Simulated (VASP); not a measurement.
# AlGe4As (an interface model) in VASP: notebook

Runs on AlGe4As (an interface model). Level: PBEsol. Tasks: single point.

All numbers are computed with VASP 6.6.1; they aren't measurements. Logs are shortened: lines on timing, memory, paths and dates and some standing lists are left out, and cuts for length are marked.

### Step 1. The cell of the first run

The cell holds layers of an interface, 12 atoms: a = 4.012 Å, b = 5.674 Å, c = 12.040 Å, α = 90.00°, β = 90.00°, γ = 90.00°.

### Step 2. Single point, PBEsol

Contents of INCAR:

```
SYSTEM = AlGe4As
PREC = Accurate
ENCUT = 520
EDIFF = 1E-6
ISMEAR = -1
SIGMA = 0.05
LREAL = .False.
LASPH = .True.
NELM = 60
ALGO = Normal
ISIF = 2
LWAVE = .False.
LCHARG = .False.
GGA = PS
NBANDS = 76
```

Contents of KPOINTS:

```
regular mesh
0
Gamma
  4 3 1
  0 0 0
```

Contents of POSCAR:

```
AlGe4As
1.0
    2.8370490000     -2.8370490000      0.0000000000
    0.0000000000      0.0000000000      5.6740990000
   -8.5137620000     -8.5137620000      0.0000000000
Al Ge As
2 8 2
Direct
    0.0008020000      0.9946650000      0.6678840000
    0.5057050000      0.5210950000      0.8314600000
    0.9813830000      0.9967840000      0.9987660000
    0.0138180000      0.2520170000      0.4954810000
    0.0058270000      0.0013740000      0.3390060000
    0.9936900000      0.2502870000      0.1633030000
    0.5098160000      0.4952210000      0.5034030000
    0.5163810000      0.7715890000      0.3302590000
    0.5006230000      0.4940570000      0.1670350000
    0.4688020000      0.7601580000      0.9992390000
    0.0082320000      0.2515320000      0.8412160000
    0.5033260000      0.7373560000      0.6732390000
```

Potentials or basis: VASP PAW PBE potentials, release 64 (Al, Ge_d, As).

Run with:

```
cat potpaw_PBE.64/Al/POTCAR potpaw_PBE.64/Ge_d/POTCAR potpaw_PBE.64/As/POTCAR > POTCAR
mpirun -np 1 vasp_std > vasp.out
```

OUTCAR:

```text
SYSTEM = AlGe4As
   PREC = Accurate
   ENCUT = 520
   EDIFF = 1E-6
   ISMEAR = -1
   LREAL = .False.
   LASPH = .True.
   NELM = 60
   ISIF = 2
   GGA = PS

 ion  position               nearest neighbor table
   1  0.001  0.995  0.668-  12 2.47  12 2.49   4 2.54  11 2.55
   2  0.506  0.521  0.831-  12 2.27  10 2.44  11 2.52  11 2.53
   3  0.981  0.997  0.999-  10 2.37  11 2.39   6 2.45  10 2.46
   4  0.014  0.252  0.495-   5 2.36   7 2.42   7 2.45   1 2.54
   5  0.006  0.001  0.339-   8 2.36   4 2.36   8 2.43   6 2.54
   6  0.994  0.250  0.163-   9 2.41   3 2.45   9 2.46   5 2.54
   7  0.510  0.495  0.503-   4 2.42   4 2.45  12 2.46   8 2.61
   8  0.516  0.772  0.330-   5 2.36   5 2.43   9 2.52   7 2.61
   9  0.501  0.494  0.167-   6 2.41   6 2.46   8 2.52  10 2.53
  10  0.469  0.760  0.999-   3 2.37   2 2.44   3 2.46   9 2.53
  11  0.008  0.252  0.841-   3 2.39   2 2.52   2 2.53   1 2.55
  12  0.503  0.737  0.673-   2 2.27   7 2.46   1 2.47   1 2.49

  LATTYP: Found a simple orthorhombic cell.
 ALAT       =     4.0121931729
 B/A-ratio  =     1.4142138116
 C/A-ratio  =     3.0009217324

  Lattice vectors:

 A1 = (   2.8370490000,  -2.8370490000,   0.0000000000)
 A2 = (   0.0000000000,   0.0000000000,   5.6740990000)
 A3 = (  -8.5137620000,  -8.5137620000,   0.0000000000)

Analysis of symmetry for initial positions (statically):
=====================================================================
 Subroutine PRICEL returns:
 Original cell was already a primitive cell.

 Routine SETGRP: Setting up the symmetry group for a
 simple orthorhombic supercell.

 Subroutine GETGRP returns: Found  1 space group operations
 (whereof  1 operations were pure point group operations)
 out of a pool of  8 trial point group operations.

The static configuration has the point symmetry C_1 .

Analysis of symmetry for dynamics (positions and initial velocities):
=====================================================================
 Subroutine PRICEL returns:
 Original cell was already a primitive cell.

 Routine SETGRP: Setting up the symmetry group for a
 simple orthorhombic supercell.

 Subroutine GETGRP returns: Found  1 space group operations
 (whereof  1 operations were pure point group operations)
 out of a pool of  8 trial point group operations.

The dynamic configuration has the point symmetry C_1 .

 Subroutine INISYM returns: Found  1 space group operations
 (whereof  1 operations are pure point group operations),
 and found     1 'primitive' translations

----------------------------------------------------------------------------------------

                                     Primitive cell

  volume of cell :     274.1039

  direct lattice vectors                    reciprocal lattice vectors
     2.837049000 -2.837049000  0.000000000     0.176239466 -0.176239466  0.000000000
     0.000000000  0.000000000  5.674099000     0.000000000  0.000000000  0.176239435
    -8.513762000 -8.513762000  0.000000000    -0.058728445 -0.058728445  0.000000000

  length of vectors
     4.012193173  5.674099000 12.040277687     0.249240243  0.176239435  0.083054563

  position of ions in fractional coordinates (direct lattice)
     0.000802000  0.994665000  0.667884000
     0.505705000  0.521095000  0.831460000
     0.981383000  0.996784000  0.998766000
     0.013818000  0.252017000  0.495481000
     0.005827000  0.001374000  0.339006000
     0.993690000  0.250287000  0.163303000
     0.509816000  0.495221000  0.503403000
     0.516381000  0.771589000  0.330259000
     0.500623000  0.494057000  0.167035000
     0.468802000  0.760158000  0.999239000
     0.008232000  0.251532000  0.841216000
     0.503326000  0.737356000  0.673239000

  ion indices of the primitive-cell ions
   primitive index   ion index
                 1           1
                 2           2
                 3           3
                 4           4
                 5           5
                 6           6
                 7           7
                 8           8
                 9           9
                10          10
                11          11
                12          12

----------------------------------------------------------------------------------------

 KPOINTS: regular mesh

Automatic generation of k-mesh.
 Grid dimensions read from file:
 generate k-points for:    4    3    1

 Generating k-lattice:

  Cartesian coordinates                     Fractional coordinates (reciprocal lattice)
     0.044059866 -0.044059866  0.000000000     0.250000000  0.000000000  0.000000000
     0.000000000  0.000000000  0.058746478     0.000000000  0.333333333  0.000000000
    -0.058728445 -0.058728445  0.000000000     0.000000000  0.000000000  1.000000000

  Length of vectors
     0.062310061  0.058746478  0.083054563

  Shift w.r.t. Gamma in fractional coordinates (k-lattice)
     0.000000000  0.000000000  0.000000000

 Subroutine IBZKPT returns following result:
 ===========================================

 Found      7 irreducible k-points:

 Following reciprocal coordinates:
            Coordinates               Weight
  0.000000  0.000000  0.000000      1.000000
  0.250000  0.000000  0.000000      2.000000
  0.500000  0.000000  0.000000      1.000000
  0.000000  0.333333  0.000000      2.000000
  0.250000  0.333333  0.000000      2.000000
  0.250000 -0.333333  0.000000      2.000000
  0.500000  0.333333  0.000000      2.000000
   k-points           NKPTS =      7   k-points in BZ     NKDIM =      7   number of bands    NBANDS=     76
   number of dos      NEDOS =    301   number of ions     NIONS =     12
   total plane-waves  NPLWV = 113400
   dimension x,y,z NGX =    30 NGY =   42 NGZ =   90
   dimension x,y,z NGXF=    60 NGYF=   84 NGZF=  180
   ions per type =               2   8   2
   NGX,Y,Z   is equivalent  to a cutoff of  12.43, 12.31, 12.43 a.u.
   NGXF,Y,Z  is equivalent  to a cutoff of  24.86, 24.61, 24.85 a.u.
 SYSTEM =  AlGe4As
   PREC   = accura    normal or accurate (medium, high low for compatibility)
   ISTART =      0    job   : 0-new  1-cont  2-samecut
   ICHARG =      2    charge: 1-file 2-atom 10-const
   ISPIN  =      1    spin polarized calculation?
   LNONCOLLINEAR =      F non collinear calculations
   LSORBIT =      F    spin-orbit coupling
   LASPH  =      T    aspherical Exc in radial PAW
   ENCUT  =  520.0 eV  38.22 Ry    6.18 a.u.   7.46 10.55 22.39*2*pi/ulx,y,z
   NELM   =     60;   NELMIN=  2; NELMDL= -5     # of ELM steps
   EDIFF  = 0.1E-05   stopping-criterion for ELM
   LREAL  =      F    real-space projection
   EDIFFG = 0.1E-04   stopping-criterion for IOM
   NSW    =      0    number of steps for IOM
   IBRION =     -1    ionic relax: 0-MD 1-quasi-New 2-CG
   NFREE  =      0    steps in history (QN), initial steepest desc. (CG)
   ISIF   =      2    stress and relaxation
   ISYM   =      2    0-nonsym 1-usesym 2-fastsym
   POTIM  = 0.5000    time-step for ionic-motion
   TEBEG  =    0.0;   TEEND  =   0.0 temperature during run
   PSTRESS=    0.0 pullay stress
   NELECT =     128.0000    total number of electrons
   NUPDOWN=      -1.0000    fix difference up-down
   EMIN   =  10.00;   EMAX   =-10.00  energy-range for DOS
   EFERMI =   0.00;   METHOD = LEGACY
   ISMEAR =    -1;   SIGMA  =   0.05  broadening in eV -4-tet -1-fermi 0-gaus
   EFERMI_NEDOS =   21; number of points for ismear=-14 and -15
   IALGO  =     38    algorithm
   IMIX   =      4    mixing-type and parameters
     AMIX     =   0.40;   BMIX     =  1.00
     AMIX_MAG =   1.60;   BMIX_MAG =  1.00
  volume/ion in A,a.u.               =      22.84       154.15
  Fermi-wavevector in a.u.,A,eV,Ry     =   1.270105  2.400151 21.948477  1.613168
  Thomas-Fermi vector in A             =   2.403111
   LORBIT       =      0    0 simple, 1 ext, 2 COOP (PROOUT), +10 PAW based schemes
   GGA     = PS    functional components
   LHFCALC =     F    Hartree Fock is set to
   AEXX    =    0.0000 exact exchange contribution
   IVDW    =     0    specifies the selected vdW correction
   LEPSILON=     F    determine dielectric tensor
   LRPA    =     F    only Hartree local field effects (RPA)
 non-spin polarized calculation
  energy-cutoff  :      520.00
  volume of cell :      274.10
 maximum number of plane-waves:      7427
 NGX is ok and might be reduce to    30
   NGX = 15   NGY = 21   NGZ = 45

 number of electron     127.9999974 magnetization

 Free energy of the ion-electron system (eV)
  ---------------------------------------------------
  ext. energy  EPLUGINS =         0.00000000
  ---------------------------------------------------
  free energy    TOTEN  =       -57.54834886 eV

  energy without entropy =      -57.53571296  energy(sigma->0) =      -57.54203091

 E-fermi :   4.8615     XC(G=0):  -9.7705

 val. band max:        4.8156608710   @ k =   0.0000   0.0000   0.0000
 cond. band min:       4.9563476415   @ k =   0.0000   0.3333   0.0000
 fundamental gap:      0.1406867705
 Fermi energy:         4.8614811693

 k-point     1 :       0.0000    0.0000    0.0000
  band No.  band energies     occupation
      1     -20.1035      2.00000
      2     -20.0944      2.00000
      3     -20.0801      2.00000
      4     -20.0684      2.00000
      5     -20.0569      2.00000
      6     -20.0497      2.00000
[... 68 lines left out ...]
     75       8.3034      0.00000
     76       8.4328      0.00000

 k-point     2 :       0.2500    0.0000    0.0000
  band No.  band energies     occupation
      1     -20.1175      2.00000
      2     -20.0985      2.00000
      3     -20.0775      2.00000
      4     -20.0730      2.00000
      5     -20.0600      2.00000
      6     -20.0540      2.00000
[... 387 lines left out ...]
 k-point     7 :       0.5000    0.3333    0.0000
  band No.  band energies     occupation
      1     -20.1118      2.00000
      2     -20.0995      2.00000
      3     -20.0838      2.00000
      4     -20.0787      2.00000
      5     -20.0603      2.00000
      6     -20.0571      2.00000
[... 68 lines left out ...]
     75       8.8104      0.00000
     76       8.8995      0.00000

------------------------ aborting loop because EDIFF is reached ----------------------------------------

  FORCE on cell =-STRESS in cart. coord.  units (eV):
  Direction    XX          YY          ZZ          XY          YZ          ZX
  --------------------------------------------------------------------------------------
  -------------------------------------------------------------------------------------
  Total        4.1176635      3.6316734     -0.7709983      1.0832215      0.0809573      0.1395181
  in kB       24.0683429     21.2276598     -4.5065976      6.3315876      0.4732070      0.8155035
  external PRESSURE =      13.5964684 kB  Pullay stress =       0.0000000 kB

 VOLUME and BASIS-vectors are now :
 -----------------------------------------------------------------------------
  energy-cutoff  :      520.00
  volume of cell :      274.10
      direct lattice vectors                 reciprocal lattice vectors
     2.837049000 -2.837049000  0.000000000     0.176239466 -0.176239466  0.000000000
     0.000000000  0.000000000  5.674099000     0.000000000  0.000000000  0.176239435
    -8.513762000 -8.513762000  0.000000000    -0.058728445 -0.058728445  0.000000000

 POSITION                                       TOTAL-FORCE (eV/Angst)
 -----------------------------------------------------------------------------------
     -5.68393     -5.68848      5.64383         0.038712     -0.100094      0.502256
     -5.64414     -8.51356      2.95674        -1.085368     -1.158152     -1.649714
     -5.71902    -11.28749      5.65585        -0.856076     -0.172290      0.219019
     -4.17920     -4.25761      1.42997        -1.099790     -0.812975     -0.053916
     -2.86968     -2.90275      0.00780         1.238003      0.570879      0.568163
      1.42882     -4.20947      1.42015        -0.132670     -0.545012     -0.239544
     -2.83948     -5.73223      2.80993         0.771601      0.539402      0.553675
     -1.34675     -4.27674      4.37807        -0.850415     -0.030179     -1.372381
     -0.00180     -2.84239      2.80333        -0.143170      0.273062      0.768669
     -7.17727     -9.83730      4.31321         0.339695     -0.586914     -0.576947
     -7.13856     -7.18527      1.42722         0.698207      0.841015      0.356566
     -4.30384     -7.15976      4.18383         1.081270      1.181259      0.924155
 -----------------------------------------------------------------------------------
    total drift:                               -0.000572     -0.000081     -0.002123

  FREE ENERGIE OF THE ION-ELECTRON SYSTEM (eV)
  ---------------------------------------------------
  free  energy   TOTEN  =       -57.5483488646 eV

  energy  without entropy=      -57.5357129646  energy(sigma->0) =      -57.54203091
```

It took 2.7 min on 1 thread of Oxide Virtual Turin-like, shared host; peak memory 0.35 GiB.

What came out:

```
Free energy            : -57.5483 eV
Pressure               : 1.4 GPa
Largest force          : 2.289 eV/Å
Band gap on the k mesh : 0.14 eV (least direct gap 0.23 eV)
```

Forces in eV/Å, atoms in the order of the input:
```
Al   0.039 -0.100  0.502
Al  -1.085 -1.158 -1.650
Ge  -0.856 -0.172  0.219
Ge  -1.100 -0.813 -0.054
Ge   1.238  0.571  0.568
Ge  -0.133 -0.545 -0.240
Ge   0.772  0.539  0.554
Ge  -0.850 -0.030 -1.372
Ge  -0.143  0.273  0.769
Ge   0.340 -0.587 -0.577
As   0.698  0.841  0.357
As   1.081  1.181  0.924
```

Levels at points of the mesh, in eV from the valence-band top:
```
           k point  band 62  band 63  band 64  band 65  band 66  band 67
(0.00, 0.00, 0.00)    -0.42    -0.33     0.00     0.23     0.52     0.68
(0.50, 0.00, 0.00)    -2.84    -1.42    -1.42     0.81     0.88     0.99
```

Caveat: the k points lie up to 0.52 Å⁻¹ apart; semilocal functionals underestimate gaps, and a narrow one can read as zero; the PAW data sets were made with another functional, which shifts forces and pressure a little.

[end of part 1 of 2]
